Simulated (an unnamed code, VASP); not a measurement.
## Zn2SbO3 in VASP and in the unnamed code

```
CELL_PARAMETERS angstrom
4.99772 0.00000 0.00000
0.00000 6.04282 0.00000
0.00000 0.00000 3.62103
ATOMIC_POSITIONS crystal
Zn 0.50000 0.68764 0.50000
Zn 0.50000 0.31236 0.50000
Sb 0.00000 0.00000 0.50000
O 0.00000 0.50000 0.68478
O 0.00000 0.50000 0.31522
O 0.50000 0.00000 0.50000
```

Alike in both runs: functional PBE; k mesh 6 × 4 × 4; occupations gaussian, width 0.1 eV; no spin polarisation.

The unnamed code relaxed the structure, and its values are those at the end. VASP's run is a single point on that final structure, the one shown.

|  | VASP | unnamed code |
| --- | --- | --- |
| version | VASP 6.6.1 | unnamed code |
| potentials or method | VASP PAW PBE potentials, release 64 (Zn, Sb_d_GW, O_h) | scalar-relativistic, plane waves, PAW |
| plane-wave cutoff (eV) | 1340 | 420 |
| valence electrons in the cell | 57 | 57 |

The unnamed code gave:

| Item | Value |
| --- | --- |
| gap on the k mesh at the Fermi level (eV) | none |
| pressure (GPa) | 0.1 |
| rms of the force components (eV/Å) | 0.003 |

**Question.** Which values does VASP return?

**Answer.** gap on the k mesh at the Fermi level (eV): none; pressure (GPa): 0.2; rms of the force components (eV/Å): 0.023.

A gap of «none» marks a metal or a gap that the smearing closes.

The k mesh is coarse, so the values compare programs but aren't converged. Spin-orbit coupling is off throughout.

Time and hardware:

|  | VASP | unnamed code |
| --- | --- | --- |
| wall time | not given | 12 min |
| run on | 1 core | 1 thread |
| processor | Intel Xeon 6975P-C (Granite Rapids) | Intel Xeon at 2.5 GHz (Skylake/Cascade Lake) |
| launch command | `mpirun -np 1 vasp_std > vasp.out` | `dft run input.yaml --threads 1 --pin off --max-ram 2560MiB --backend cpu --events-out ev --progress --plain --runs-dir out` |

Each time is that of a single run on a shared host, so it is rough. The unnamed code's time covers its whole relaxation, of 35 steps. The unnamed code was a development build.
